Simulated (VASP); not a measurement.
# H6C2S in VASP: further runs, part 2 of 2

VASP 6.6.1. The steps go on from the part before.

## Step 3: Relaxation of the atoms, LDA

INCAR

```
PREC = Accurate
ENCUT = 520
EDIFF = 1E-7
ISMEAR = -1
SIGMA = 0.02
LREAL = Auto
LASPH = True
NELM = 100
ALGO = Normal
ISIF = 2
LWAVE = False
LCHARG = False
GGA = CA
IBRION = 2
NSW = 35
EDIFFG = -0.3
```

KPOINTS

```
regular mesh
0
Gamma
  1 1 1
```

POSCAR

```
H6C2S
1.0
    7.7672530000      0.0000000000      0.0000000000
    0.0000000000      7.7672530000      0.0000000000
    0.0000000000      0.0000000000      7.7672530000
S H C
3 18 6
Direct
    0.1278640000     -0.0170300000      0.1049113000
    0.6354979000      0.2812403000      0.2310641000
    0.1073865000      0.6641715000      0.7111980000
    0.0927714000      0.0001794000      0.2728737000
    0.1360482000      0.1532487000      0.0788877000
    0.7003131000      0.1240335000      0.2023578000
    0.4843727000      0.2434288000      0.1571012000
    0.2648653000      0.5956484000      0.6955760000
    0.0344894000      0.5129015000      0.7504720000
    0.5561063000      1.0471477000      0.7271993000
    0.5190175000      0.9186409000      0.5307960000
    0.7544099000      0.8228763000      0.8364925000
    0.7173210000      0.6943695000      0.6400892000
    0.8464212000      0.1443061000      0.8578684000
    0.7216140000      0.1958955000      0.6623549000
    1.1166359000      0.1606648000      0.6896917000
    0.9918286000      0.2122542000      0.4941782000
    0.3772629000      0.6110220000      0.3780825000
    0.5624114000      0.7022361000      0.4958274000
    0.4873852000      0.7373893000      0.1070265000
    0.6725337000      0.8286034000      0.2247715000
    0.5832418000      0.9312326000      0.6541737000
    0.6901855000      0.8102846000      0.7131148000
    0.8462625000      0.1738691000      0.7213715000
    0.9919873000      0.1826912000      0.6306751000
    0.4952042000      0.6857382000      0.3745162000
    0.5545924000      0.7538872000      0.2283377000
```

Potentials or basis: VASP PAW LDA potentials, release 64 (S, H, C).

Launch:

```
$ cat potpaw_LDA.64/S/POTCAR potpaw_LDA.64/H/POTCAR potpaw_LDA.64/C/POTCAR > POTCAR
$ mpirun -np 1 vasp_gam > vasp.out
```

OUTCAR:

```text
PREC = Accurate
   ENCUT = 520
   EDIFF = 1E-7
   ISMEAR = -1
   LREAL = Auto
   LASPH = True
   NELM = 100
   ISIF = 2
   GGA = CA
   IBRION = 2
   NSW = 35
   EDIFFG = -0.3

 ion  position               nearest neighbor table
   1  0.128  0.983  0.105-   4 1.34   5 1.34
   2  0.635  0.281  0.231-   6 1.34   7 1.34
   3  0.107  0.664  0.711-   8 1.34   9 1.34
   4  0.093  0.000  0.273-   1 1.34
   5  0.136  0.153  0.079-   1 1.34
   6  0.700  0.124  0.202-   2 1.34
   7  0.484  0.243  0.157-   2 1.34
   8  0.265  0.596  0.696-   3 1.34
   9  0.034  0.513  0.750-   3 1.34
[... 10 lines left out ...]
  20  0.487  0.737  0.107-  27 1.08
  21  0.673  0.829  0.225-  27 1.08
  22  0.583  0.931  0.654-  11 1.08  10 1.08  23 1.33
  23  0.690  0.810  0.713-  12 1.08  13 1.08  22 1.33
  24  0.846  0.174  0.721-  15 1.08  14 1.08  25 1.33
  25  0.992  0.183  0.631-  16 1.08  17 1.08  24 1.33
  26  0.495  0.686  0.375-  18 1.08  19 1.08  27 1.33
  27  0.555  0.754  0.228-  21 1.08  20 1.08  26 1.33

  LATTYP: Found a simple cubic cell.
 ALAT       =     7.7672530000

  Lattice vectors:

 A1 = (   7.7672530000,   0.0000000000,   0.0000000000)
 A2 = (   0.0000000000,   7.7672530000,   0.0000000000)
 A3 = (   0.0000000000,   0.0000000000,   7.7672530000)
[... 378 lines left out ...]
  ---------------------------------------------------
  free  energy   TOTEN  =      -135.1097252396 eV

  energy  without entropy=     -135.1097252396  energy(sigma->0) =     -135.10972524

[... ionic steps 4 to 22 ...]

--------------------------------------- Ionic step       23  -------------------------------------------

 number of electron      60.0000006 magnetization

------------------------ aborting loop because EDIFF is reached ----------------------------------------
[... 117 lines left out ...]
--------------------------------------- Ionic step       25  -------------------------------------------

 number of electron      60.0000003 magnetization

 Free energy of the ion-electron system (eV)
  ---------------------------------------------------
  ext. energy  EPLUGINS =         0.00000000
  ---------------------------------------------------
  free energy    TOTEN  =      -135.56782980 eV

  energy without entropy =     -135.56782980  energy(sigma->0) =     -135.56782980

 E-fermi :  -2.9125     XC(G=0):  -6.0039

 val. band max:       -3.4289581254   @ k =   0.0000   0.0000   0.0000
 cond. band min:       0.6726486678   @ k =   0.0000   0.0000   0.0000
 fundamental gap:      4.1016067932
 Fermi energy:        -2.9124779247

 k-point     1 :       0.0000    0.0000    0.0000
  band No.  band energies     occupation
      1     -16.1956      2.00000
      2     -16.0440      2.00000
      3     -15.9237      2.00000
      4     -15.8524      2.00000
      5     -15.6671      2.00000
      6     -15.5036      2.00000
[... 34 lines left out ...]
     41       3.4003      0.00000
     42       3.5423      0.00000
 [bands above 42 left out]

------------------------ aborting loop because EDIFF is reached ----------------------------------------

  FORCE on cell =-STRESS in cart. coord.  units (eV):
  Direction    XX          YY          ZZ          XY          YZ          ZX
  --------------------------------------------------------------------------------------
  -------------------------------------------------------------------------------------
  Total       -1.7546745     -0.6864981     -2.0852046      0.3036168     -0.0972943      0.0842193
  in kB       -5.9993580     -2.3471865     -7.1294645      1.0380875     -0.3326561      0.2879520
  external PRESSURE =      -5.1586697 kB  Pullay stress =       0.0000000 kB
[... 42 lines left out ...]
  FREE ENERGIE OF THE ION-ELECTRON SYSTEM (eV)
  ---------------------------------------------------
  free  energy   TOTEN  =      -135.5678297954 eV

  energy  without entropy=     -135.5678297954  energy(sigma->0) =     -135.56782980

 reached required accuracy - stopping structural energy minimisation
```

OSZICAR:

```text
N       E                     dE             d eps       ncg     rms          rms(c)
DAV:   1     0.393764731407E+03    0.39376E+03   -0.26698E+04    88   0.114E+03
DAV:   2    -0.913050495903E+02   -0.48507E+03   -0.45781E+03   116   0.231E+02
DAV:   3    -0.148551229180E+03   -0.57246E+02   -0.56968E+02   112   0.875E+01
[... 285 lines left out ...]
DAV:   5    -0.135567831427E+03   -0.10193E-04   -0.16527E-04   112   0.511E-02    0.221E-02
DAV:   6    -0.135567830221E+03    0.12062E-05   -0.11704E-05   112   0.150E-02    0.131E-02
DAV:   7    -0.135567829565E+03    0.65585E-06   -0.37288E-06   104   0.879E-03    0.262E-03
DAV:   8    -0.135567829739E+03   -0.17456E-06   -0.97175E-07   104   0.404E-03    0.138E-03
DAV:   9    -0.135567829795E+03   -0.56163E-07   -0.77179E-08    80   0.129E-03
  25 F= -.13556783E+03 E0= -.13556783E+03  d E =-.213969E-01
```

Run time: 16 min. Hardware: 1 thread of AMD EPYC 7R13, shared host; peak memory 0.33 GiB.

What came out:

| Property | Result |
| --- | --- |
| Free energy | -135.5678 eV |
| Energy gained by relaxing | 18.9 meV/atom |
| Ionic steps | 25 |
| Pressure after relaxing | -0.5 GPa |
| Largest force after relaxing | 0.241 eV/Å |
| Band gap on the k mesh | 4.10 eV |

Forces in eV/Å, atoms in the order of the input:
```
S   -0.035  0.004 -0.059
S    0.084  0.011 -0.028
S    0.109  0.029  0.027
H    0.014  0.023  0.037
H   -0.053  0.011  0.011
H    0.006 -0.047 -0.009
H    0.014 -0.015  0.025
H   -0.048  0.012  0.011
H   -0.002 -0.061 -0.048
H   -0.026  0.021 -0.057
H   -0.034  0.000  0.007
H   -0.031 -0.080 -0.164
H    0.014  0.158  0.073
H    0.052  0.000 -0.057
H    0.004  0.002  0.044
H   -0.119 -0.028  0.022
H    0.052 -0.033  0.041
H    0.026 -0.020  0.003
H   -0.058 -0.021  0.078
H   -0.107  0.003  0.169
H   -0.044 -0.034 -0.039
C    0.026 -0.151  0.097
C   -0.045 -0.046  0.162
C    0.220  0.023 -0.095
C   -0.108  0.176  0.002
C   -0.107  0.003 -0.182
C    0.194  0.060 -0.072
```

Step by step:
```
step  energy change (eV)  largest force (eV/Å)  pressure (GPa)
   1              0.0000                1.2455            0.74
   2              0.8398                7.8777            0.98
   3             -0.0524                0.5710            0.66
   4             -0.0873                0.6212           -0.35
   5             -0.0918                0.4791           -0.10
   6             -0.1437                0.4211           -0.27
   7             -0.1650                0.8068           -0.49
   8             -0.1896                0.5701           -0.48
   9             -0.2159                0.7182           -0.42
  10             -0.2411                0.4884           -0.29
  11             -0.2569                0.9215           -0.06
  12             -0.2795                0.6595            0.00
  13             -0.3172                0.4067            0.20
  14             -0.3198                0.5245            0.27
  15             -0.3401                0.4329            0.25
  16             -0.3680                0.8327            0.18
  17             -0.3880                0.7043            0.09
  18             -0.4251                0.5644           -0.19
  19             -0.3978                1.7498           -0.76
  20             -0.4309                0.8941           -0.36
  21             -0.4491                0.4396           -0.46
  22             -0.4505                0.5266           -0.50
  23             -0.4655                0.4503           -0.51
  24             -0.4891                0.4931           -0.55
  25             -0.5105                0.2408           -0.52
```

Final structure:
```
S H C
1.0
     7.76725    0.00000    0.00000
     0.00000    7.76725    0.00000
     0.00000    0.00000    7.76725
S H C
3 18 6
Direct
  0.11343 0.98558 0.10151
  0.65086 0.27923 0.22132
  0.11360 0.66520 0.71956
  0.10093 0.00331 0.27452
  0.12448 0.15822 0.07962
  0.70225 0.11385 0.20198
  0.48919 0.24076 0.16888
  0.26987 0.59098 0.69818
  0.03525 0.50982 0.73320
  0.52989 0.03382 0.76878
  0.51006 0.92343 0.55434
  0.74732 0.82530 0.86077
  0.72903 0.70859 0.64994
  0.85626 0.15959 0.85678
  0.74263 0.24031 0.65996
  0.13187 0.15025 0.68214
  0.00642 0.23430 0.49416
  0.35828 0.59141 0.34242
  0.55837 0.64661 0.46489
  0.47703 0.75741 0.08890
  0.66776 0.81276 0.22411
  0.56969 0.92960 0.68229
  0.68671 0.81600 0.73266
  0.86298 0.19821 0.72085
  0.00754 0.19315 0.62960
  0.48333 0.65711 0.34612
  0.54303 0.74614 0.21350
```

Caveat: the k points lie up to 0.81 Å⁻¹ apart; the relaxation stopped at a loose force limit of 0.3 eV/Å, so its end isn't a converged minimum.
